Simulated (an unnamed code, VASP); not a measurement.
TaPAu3 in VASP and in the unnamed code

Contents of INCAR:

```
ALGO     = Normal         # electronic algorithm
EDIFF    = 1E-6           # SCF threshold, eV
EDIFFG   = -0.04          # ionic threshold
ENCUT    = 600            # plane-wave cutoff, eV
GGA      = PE             # functional
IBRION   = 2              # ionic algorithm
ISIF     = 3              # what is computed and relaxed
ISMEAR   = 0              # smearing method
LASPH    = True           # aspherical terms in the spheres
LCHARG   = False          # write CHGCAR
LREAL    = False          # projectors in reciprocal space
LWAVE    = False          # write WAVECAR
NELM     = 80             # most SCF steps
NSW      = 90             # ionic steps
PREC     = Accurate       # precision mode
SIGMA    = 0.1            # smearing width, eV
```

KPOINTS

```
k-points
0
Gamma
  4 4 4
```

The input POSCAR:

```
TaPAu3
1.0
    4.3884184724      0.0000000000      0.0000000000
    0.0000000000      4.3884184724      0.0000000000
    0.0000000000      0.0000000000      4.3884184724
Ta P Au
1 1 3
Direct
    0.0000000000      0.0000000000      0.0000000000
    0.5000000000      0.5000000000      0.5000000000
    0.0000000000      0.5000000000      0.5000000000
    0.5000000000      0.0000000000      0.5000000000
    0.5000000000      0.5000000000      0.0000000000
```

Input for the unnamed code:

```yaml
crystal:
  lattice:
    - [4.3884184724, 0.0, 0.0]
    - [0.0, 4.3884184724, 0.0]
    - [0.0, 0.0, 4.3884184724]
  atoms:
    - { symbol: Ta, position: [0.0, 0.0, 0.0] }
    - { symbol: P, position: [0.5, 0.5, 0.5] }
    - { symbol: Au, position: [0.0, 0.5, 0.5] }
    - { symbol: Au, position: [0.5, 0.0, 0.5] }
    - { symbol: Au, position: [0.5, 0.5, 0.0] }
basis:
  ecutwfc: 420
kpoints:
  mp_grid: { grid: [4, 4, 4] }
hamiltonian:
  xc: pbe
scf:
  occupations: { method: gaussian, width: 0.1 }
  lower_state_search: "off"
output:
  forces: true
  stress: true
  eigenvalues: true
relax:
  adjacent_minimum: "off"
  f_tol: 0.04
  max_steps: 70
  cell: { stress_tol: 0.4 }
```

Alike in both runs: task relaxation of cell and atoms; functional PBE; k mesh 4 × 4 × 4; occupations gaussian, width 0.1 eV; no spin polarisation.

|  | VASP | unnamed code |
| --- | --- | --- |
| version | VASP 6.6.1 | unnamed code |
| potentials or method | VASP PAW PBE potentials, release 64 (Ta_pv, P, Au) | scalar-relativistic, plane waves, PAW |
| plane-wave cutoff (eV) | 600 | 420 |
| valence electrons in the cell | 49 | 75 |

|  | VASP | unnamed code | unnamed code less VASP |
| --- | --- | --- | --- |
| gap on the k mesh at the Fermi level, each at its own relaxed structure (eV) | none | none | - |
| relaxed volume (Å³/atom) | 19.79 | 19.82 | +0.023 |
| relaxed length of the cell vector where the two differ most in proportion (Å) | 4.626 | 4.627 | +0.0018 |

A gap of «none» marks a metal or a gap that the smearing closes. VASP's potentials hold 49 valence electrons a cell and the unnamed code's 75, so a difference there can come from the potentials and not from the codes.

Spin-orbit coupling is off throughout. Noted on VASP's run: the volume moved by over 15 %.

How long it took:

- unnamed code: 14 s of wall time on 1 thread of an Arm Neoverse V1, started by `dft run input.yaml --threads 1 --pin off --max-ram 2560MiB --backend cpu --events-out ev --progress --plain --runs-dir out`.

Each time is that of a single run on a host shared with other jobs, which can slow it. The unnamed code's time covers its whole relaxation, of 5 steps. The unnamed code was a development build.
